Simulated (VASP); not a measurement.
# Ca (Fm-3m) in VASP: relaxation of cell and atoms with LDA

Aim: the relaxation of cell and atoms of Ca with LDA.

Everything below comes from runs of VASP 6.6.1. Logs are shortened: lines on timing, memory, paths and dates and some standing lists are left out, and cuts for length are marked.

## 1. The cell of the first run

It takes space group Fm-3m (No. 225, cubic). The conventional cell has a = 5.588 Å, b = 5.588 Å, c = 5.588 Å, α = 90.00°, β = 90.00°, γ = 90.00°. Ca (site symmetry m-3m) has 12 Ca at 3.95 Å within 5.2 Å.

## 2. Relaxation of cell and atoms, LDA

INCAR

```
PREC     = Accurate       # precision mode
ENCUT    = 500            # plane-wave cutoff, eV
EDIFF    = 1E-7           # SCF threshold, eV
ISMEAR   = -1             # smearing method
SIGMA    = 0.05           # smearing width, eV
LREAL    = F              # projectors in reciprocal space
LASPH    = T              # aspherical terms in the spheres
NELM     = 120            # most SCF steps
ALGO     = Normal         # electronic algorithm
ISIF     = 3              # what is computed and relaxed
LWAVE    = F              # write WAVECAR
LCHARG   = F              # write CHGCAR
IBRION   = 2              # ionic algorithm
NSW      = 80             # ionic steps
EDIFFG   = -0.02          # ionic threshold
GGA_COMPAT= F            
NELMIN   = 4
```

KPOINTS

```
regular mesh
0
Gamma
  8 8 8
```

POSCAR

```
Ca
1.0
    0.0000000000      2.7942000000      2.7942000000
    2.7942000000      0.0000000000      2.7942000000
    2.7942000000      2.7942000000      0.0000000000
Ca
1
Direct
    0.0000000000      0.0000000000      0.0000000000
```

Potentials or basis: VASP PAW LDA potentials, release 64 (Ca_sv).

The run is started by

```bash
$ cat potpaw_LDA.64/Ca_sv/POTCAR > POTCAR
$ mpirun -np 1 vasp_std > vasp.out
```

OUTCAR:

```text
PREC = Accurate
   ENCUT = 500
   EDIFF = 1E-7
   ISMEAR = -1
   LREAL = F
   LASPH = T
   NELM = 120
   ISIF = 3
   IBRION = 2
   NSW = 80
   EDIFFG = -0.02
   NELMIN = 4

 ion  position               nearest neighbor table
   1  0.000  0.000  0.000-

  LATTYP: Found a face centered cubic cell.
 ALAT       =     5.5884000000

  Lattice vectors:

 A1 = (   0.0000000000,   2.7942000000,   2.7942000000)
 A2 = (   2.7942000000,   0.0000000000,   2.7942000000)
 A3 = (   2.7942000000,   2.7942000000,   0.0000000000)

Analysis of symmetry for initial positions (statically):
=====================================================================
 Subroutine PRICEL returns:
 Original cell was already a primitive cell.

 Routine SETGRP: Setting up the symmetry group for a
 face centered cubic supercell.

 Subroutine GETGRP returns: Found 48 space group operations
 (whereof 48 operations were pure point group operations)
 out of a pool of 48 trial point group operations.

The static configuration has the point symmetry O_h .

Analysis of symmetry for dynamics (positions and initial velocities):
=====================================================================
 Subroutine PRICEL returns:
 Original cell was already a primitive cell.

 Routine SETGRP: Setting up the symmetry group for a
 face centered cubic supercell.

 Subroutine GETGRP returns: Found 48 space group operations
 (whereof 48 operations were pure point group operations)
 out of a pool of 48 trial point group operations.

The dynamic configuration has the point symmetry O_h .

 Subroutine INISYM returns: Found 48 space group operations
 (whereof 48 operations are pure point group operations),
 and found     1 'primitive' translations

----------------------------------------------------------------------------------------

                                     Primitive cell

  volume of cell :      43.6317

  direct lattice vectors                    reciprocal lattice vectors
     0.000000000  2.794200000  2.794200000    -0.178942094  0.178942094  0.178942094
     2.794200000  0.000000000  2.794200000     0.178942094 -0.178942094  0.178942094
     2.794200000  2.794200000  0.000000000     0.178942094  0.178942094 -0.178942094

  length of vectors
     3.951595536  3.951595536  3.951595536     0.309936799  0.309936799  0.309936799

  position of ions in fractional coordinates (direct lattice)
     0.000000000  0.000000000  0.000000000

  ion indices of the primitive-cell ions
   primitive index   ion index
                 1           1

----------------------------------------------------------------------------------------

 KPOINTS: regular mesh

Automatic generation of k-mesh.
 Grid dimensions read from file:
 generate k-points for:    8    8    8

 Generating k-lattice:

  Cartesian coordinates                     Fractional coordinates (reciprocal lattice)
    -0.022367762  0.022367762  0.022367762     0.125000000  0.000000000  0.000000000
     0.022367762 -0.022367762  0.022367762     0.000000000  0.125000000  0.000000000
     0.022367762  0.022367762 -0.022367762     0.000000000  0.000000000  0.125000000

  Length of vectors
     0.038742100  0.038742100  0.038742100

  Shift w.r.t. Gamma in fractional coordinates (k-lattice)
     0.000000000  0.000000000  0.000000000

 Subroutine IBZKPT returns following result:
 ===========================================

 Found     29 irreducible k-points:

 Following reciprocal coordinates:
            Coordinates               Weight
  0.000000  0.000000  0.000000      1.000000
  0.125000  0.000000  0.000000      8.000000
  0.250000  0.000000  0.000000      8.000000
  0.375000  0.000000  0.000000      8.000000
  0.500000  0.000000  0.000000      4.000000
  0.125000  0.125000  0.000000      6.000000
[... 16 lines left out ...]
  0.500000  0.250000  0.125000     48.000000
 -0.375000  0.250000  0.125000     24.000000
 [... further k-points ...]
   k-points           NKPTS =     29   k-points in BZ     NKDIM =     29   number of bands    NBANDS=      9
   number of dos      NEDOS =    301   number of ions     NIONS =      1
   total plane-waves  NPLWV =  27000
   dimension x,y,z NGX =    30 NGY =   30 NGZ =   30
   dimension x,y,z NGXF=    60 NGYF=   60 NGZF=   60
   ions per type =               1
   NGX,Y,Z   is equivalent  to a cutoff of  12.62, 12.62, 12.62 a.u.
   NGXF,Y,Z  is equivalent  to a cutoff of  25.24, 25.24, 25.24 a.u.
 SYSTEM =  unknown system
   PREC   = accura    normal or accurate (medium, high low for compatibility)
   ISTART =      0    job   : 0-new  1-cont  2-samecut
   ICHARG =      2    charge: 1-file 2-atom 10-const
   ISPIN  =      1    spin polarized calculation?
   LNONCOLLINEAR =      F non collinear calculations
   LSORBIT =      F    spin-orbit coupling
   LASPH  =      T    aspherical Exc in radial PAW
   ENCUT  =  500.0 eV  36.75 Ry    6.06 a.u.   7.20  7.20  7.20*2*pi/ulx,y,z
   NELM   =    120;   NELMIN=  4; NELMDL= -5     # of ELM steps
   EDIFF  = 0.1E-06   stopping-criterion for ELM
   LREAL  =      F    real-space projection
   EDIFFG = -.2E-01   stopping-criterion for IOM
   NSW    =     80    number of steps for IOM
   IBRION =      2    ionic relax: 0-MD 1-quasi-New 2-CG
   NFREE  =      1    steps in history (QN), initial steepest desc. (CG)
   ISIF   =      3    stress and relaxation
   ISYM   =      2    0-nonsym 1-usesym 2-fastsym
   POTIM  = 0.5000    time-step for ionic-motion
   TEBEG  =    0.0;   TEEND  =   0.0 temperature during run
   PSTRESS=    0.0 pullay stress
   NELECT =      10.0000    total number of electrons
   NUPDOWN=      -1.0000    fix difference up-down
   EMIN   =  10.00;   EMAX   =-10.00  energy-range for DOS
   EFERMI =   0.00;   METHOD = LEGACY
   ISMEAR =    -1;   SIGMA  =   0.05  broadening in eV -4-tet -1-fermi 0-gaus
   EFERMI_NEDOS =   21; number of points for ismear=-14 and -15
   IALGO  =     38    algorithm
   IMIX   =      4    mixing-type and parameters
     AMIX     =   0.40;   BMIX     =  1.00
     AMIX_MAG =   1.60;   BMIX_MAG =  1.00
  volume/ion in A,a.u.               =      43.63       294.44
  Fermi-wavevector in a.u.,A,eV,Ry     =   1.001861  1.893242 13.656506  1.003725
  Thomas-Fermi vector in A             =   2.134310
   LORBIT       =      0    0 simple, 1 ext, 2 COOP (PROOUT), +10 PAW based schemes
   GGA     = CA    functional components
   LHFCALC =     F    Hartree Fock is set to
   AEXX    =    0.0000 exact exchange contribution
   IVDW    =     0    specifies the selected vdW correction
   LEPSILON=     F    determine dielectric tensor
   LRPA    =     F    only Hartree local field effects (RPA)
 conjugate gradient relaxation of ions
 non-spin polarized calculation
  energy-cutoff  :      500.00
  volume of cell :       43.63
 maximum number of plane-waves:      1124
 NGX is ok and might be reduce to    30

--------------------------------------- Ionic step        1  -------------------------------------------

 number of electron      10.0000000 magnetization

 number of electron       9.9999997 magnetization

 Free energy of the ion-electron system (eV)
  ---------------------------------------------------
  ext. energy  EPLUGINS =         0.00000000
  ---------------------------------------------------
  free energy    TOTEN  =        -2.17166498 eV

  energy without entropy =       -2.16013572  energy(sigma->0) =       -2.16590035

------------------------ aborting loop because EDIFF is reached ----------------------------------------

  FORCE on cell =-STRESS in cart. coord.  units (eV):
  Direction    XX          YY          ZZ          XY          YZ          ZX
  --------------------------------------------------------------------------------------
  -------------------------------------------------------------------------------------
  Total       -0.5832443     -0.5832443     -0.5832443      0.0000000      0.0000000     -0.0000000
  in kB      -21.4169997    -21.4169997    -21.4169997      0.0000000      0.0000000     -0.0000000
  external PRESSURE =     -21.4169997 kB  Pullay stress =       0.0000000 kB
[... 90 lines left out ...]
  energy  without entropy=       -2.2036388028  energy(sigma->0) =       -2.20847253

--------------------------------------- Ionic step        4  -------------------------------------------

 number of electron       9.9999999 magnetization

 Free energy of the ion-electron system (eV)
  ---------------------------------------------------
  ext. energy  EPLUGINS =         0.00000000
  ---------------------------------------------------
  free energy    TOTEN  =        -2.21337406 eV

  energy without entropy =       -2.20384322  energy(sigma->0) =       -2.20860864

 E-fermi :   2.1918     XC(G=0):  -8.3128

 val. band max:        2.1681271408   @ k =  -0.3750   0.3750   0.0000
 cond. band min:       2.2013283733   @ k =  -0.3750   0.2500   0.1250
 fundamental gap:      0.0332012325
 Fermi energy:         2.1918237706

 k-point     1 :       0.0000    0.0000    0.0000
  band No.  band energies     occupation
      1     -39.1020      2.00000
      2     -20.2922      2.00000
      3     -20.2922      2.00000
      4     -20.2922      2.00000
      5      -1.9885      2.00000
      6       4.5692      0.00000
      7       4.5692      0.00000
      8       4.5692      0.00000
      9       5.7791      0.00000
[... 265 lines left out ...]
 k-point    24 :      -0.3750    0.2500    0.1250
  band No.  band energies     occupation
      1     -39.0741      2.00000
      2     -20.4750      2.00000
      3     -20.3760      2.00000
      4     -20.3385      2.00000
      5       1.8553      1.99761
      6       2.2013      0.90524
      7       3.6947      0.00000
      8       4.9308      0.00000
      9       6.3857      0.00000

 [... further k-points ...]

------------------------ aborting loop because EDIFF is reached ----------------------------------------

  FORCE on cell =-STRESS in cart. coord.  units (eV):
  Direction    XX          YY          ZZ          XY          YZ          ZX
  --------------------------------------------------------------------------------------
  -------------------------------------------------------------------------------------
  Total        0.0011957      0.0011957      0.0011957      0.0000000      0.0000000      0.0000000
  in kB        0.0504708      0.0504708      0.0504708      0.0000000      0.0000000      0.0000000
  external PRESSURE =       0.0504708 kB  Pullay stress =       0.0000000 kB
[... 16 lines left out ...]
  FREE ENERGIE OF THE ION-ELECTRON SYSTEM (eV)
  ---------------------------------------------------
  free  energy   TOTEN  =        -2.2133740578 eV

  energy  without entropy=       -2.2038432231  energy(sigma->0) =       -2.20860864

 reached required accuracy - stopping structural energy minimisation
```

It took 41 s on 1 thread of Intel Xeon 8481C, shared host; peak memory 0.16 GiB.

Results:

```yaml
Free_energy: -2.2134 eV
Relaxed_volume: 37.96 Å³/atom
Relaxed_cell: a = 3.772 Å, b = 3.772 Å, c = 3.772 Å, α = 60.00°, β = 60.00°, γ = 60.00°
Space_group_after_relaxing_to_0.1_Å: Fm-3m (No. 225)
Energy_gained_by_relaxing: 41.7 meV/atom
Ionic_steps: 4
Pressure_after_relaxing: 0.0 GPa
Band_gap_on_the_k_mesh: zero (bands 5 and 6 overlap by 0.13 eV)
```

Step by step:
| step | energy change (eV) | largest force (eV/Å) | pressure (GPa) | volume (Å³) |
| --- | --- | --- | --- | --- |
| 1 | 0.0000 | 0.0000 | -2.14 | 43.63 |
| 2 | -0.0353 | 0.0000 | -0.94 | 40.05 |
| 3 | -0.0416 | 0.0000 | -0.10 | 38.18 |
| 4 | -0.0417 | 0.0000 | 0.01 | 37.96 |

Final structure:
```
CELL_PARAMETERS angstrom
0.00000 2.66741 2.66741
2.66741 0.00000 2.66741
2.66741 2.66741 0.00000
ATOMIC_POSITIONS crystal
Ca 0.00000 0.00000 0.00000
```

The gap in the log of VASP goes by the Fermi energy; the results here count the filled bands.